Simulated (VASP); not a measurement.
Ga2AsP: single point with PBE

The system is Ga2AsP.

```
CELL_PARAMETERS angstrom
3.89778 0.00000 0.00000
0.00000 3.89778 0.00000
0.00000 0.00000 11.00259
ATOMIC_POSITIONS crystal
P 0.50000 0.00000 0.12036
P 0.00000 0.50000 0.87964
Ga 0.50000 0.50000 0.00000
Ga 0.00000 0.00000 0.75936
Ga 0.50000 0.50000 0.50000
Ga 0.00000 0.00000 0.24064
As 0.50000 0.00000 0.62961
As 0.00000 0.50000 0.37039
```

* Program: VASP 6.6.1
* Task: single point
* Functional: PBE
* Potentials or basis: VASP PAW PBE potentials, release 64 (P, Ga_d, As)
* Cutoff: 520 eV
* k mesh: 6 × 6 × 2
* Occupations: gaussian, width 0.01 eV
* Spin: no spin polarisation

```
Pressure               : 5.0 GPa
Largest force          : 0.040 eV/Å
Band gap on the k mesh : 1.28 eV
```

Forces in eV/Å, atoms in the order of the input:
```
P    0.000  0.000  0.007
P    0.000  0.000 -0.007
Ga   0.000  0.000  0.000
Ga   0.000  0.000  0.040
Ga   0.000  0.000  0.000
Ga   0.000  0.000 -0.040
As   0.000  0.000 -0.006
As   0.000  0.000  0.006
```

Levels at points of the mesh, in eV from the valence-band top:
| k point | band 33 | band 34 | band 35 | band 36 | band 37 | band 38 | band 39 | band 40 |
| --- | --- | --- | --- | --- | --- | --- | --- | --- |
| (0.00, 0.00, 0.00) | -1.71 | -0.05 | 0.00 | 0.00 | 1.28 | 1.43 | 1.48 | 2.00 |
| (0.50, 0.00, 0.00) | -1.20 | -1.20 | -0.94 | -0.93 | 1.34 | 1.34 | 2.92 | 2.92 |
| (0.50, 0.50, 0.00) | -2.79 | -2.79 | -2.79 | -2.79 | 1.47 | 1.47 | 1.69 | 1.69 |
| (0.00, 0.00, 0.50) | -0.88 | -0.88 | -0.52 | -0.52 | 1.33 | 1.46 | 2.31 | 2.37 |
| (0.50, 0.00, 0.50) | -1.58 | -1.57 | -0.95 | -0.93 | 2.26 | 2.27 | 2.49 | 2.49 |
| (0.50, 0.50, 0.50) | -3.25 | -3.20 | -3.10 | -3.10 | 2.46 | 2.46 | 2.77 | 2.77 |

It took 91 s on 1 thread of Intel(R) Xeon(R) 6975P-C (Granite Rapids) (shared host), peak memory 0.32 GiB.

Caveat: the cell stands under pressure. A k mesh can miss the band edges.
